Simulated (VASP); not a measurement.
Wanted: the native input for a VASP 6.6.1 run.

| Property | Result |
| --- | --- |
| Task | single point |
| Functional | PBE |
| Potentials or basis | VASP PAW PBE potentials, release 64 (Zn, S) |
| Cutoff | 520 eV |
| k mesh | 8 × 8 × 2 |
| Occupations | fermi-dirac, width 0.05 eV |
| Spin | no spin polarisation |
| Dipole correction | no |
| Further INCAR settings | ALGO = Normal; EDIFF = 1e-07; NBANDS = 66 |

The structure of ZnS lies in POSCAR:

```
ZnS
1.0
    3.8621636474      0.0000000000      0.0000000000
   -1.9310818237      3.3447318322      0.0000000000
    0.0000000000      0.0000000000     18.9359391258
Zn S
6 6
Direct
    0.3333333333      0.6666666667      0.8333300000
    0.6666666667      0.3333333333      0.3333300000
    0.6666666667      0.3333333333      0.6666700000
    0.3333333333      0.6666666667      0.1666700000
    0.0000000000      0.0000000000      0.5000000000
    0.0000000000      0.0000000000      0.0000000000
    0.3333333333      0.6666666667      0.9583300000
    0.6666666667      0.3333333333      0.4583300000
    0.6666666667      0.3333333333      0.7916700000
    0.3333333333      0.6666666667      0.2916700000
    0.0000000000      0.0000000000      0.6250000000
    0.0000000000      0.0000000000      0.1250000000
```

The input as run:

INCAR

```
SYSTEM = ZnS
  PREC = Accurate
  ENCUT = 520
  EDIFF = 1E-7
  ISMEAR = -1
  SIGMA = 0.05
  LREAL = .FALSE.
  LASPH = .TRUE.
  NELM = 100
  ALGO = Normal
  ISIF = 2
  LWAVE = .FALSE.
  LCHARG = .FALSE.
  GGA = PE
  NBANDS = 66
```

KPOINTS

```
Automatic mesh
0
G
  8 8 2
  0 0 0
```

Potentials or basis: VASP PAW PBE potentials, release 64 (Zn, S).

Command:

```console
$ cat potpaw_PBE.64/Zn/POTCAR potpaw_PBE.64/S/POTCAR > POTCAR
$ mpirun -np 1 vasp_std > vasp.out
```

It gave:

```
Pressure               : -0.6 GPa
Largest force          : 0.025 eV/Å
Band gap on the k mesh : 1.99 eV
```

Wall time 8.8 min on 1 thread of Intel(R) Xeon(R) Platinum 8259CL CPU @ 2.50GHz (Skylake/Cascade Lake), on a shared host, peak memory 0.48 GiB.
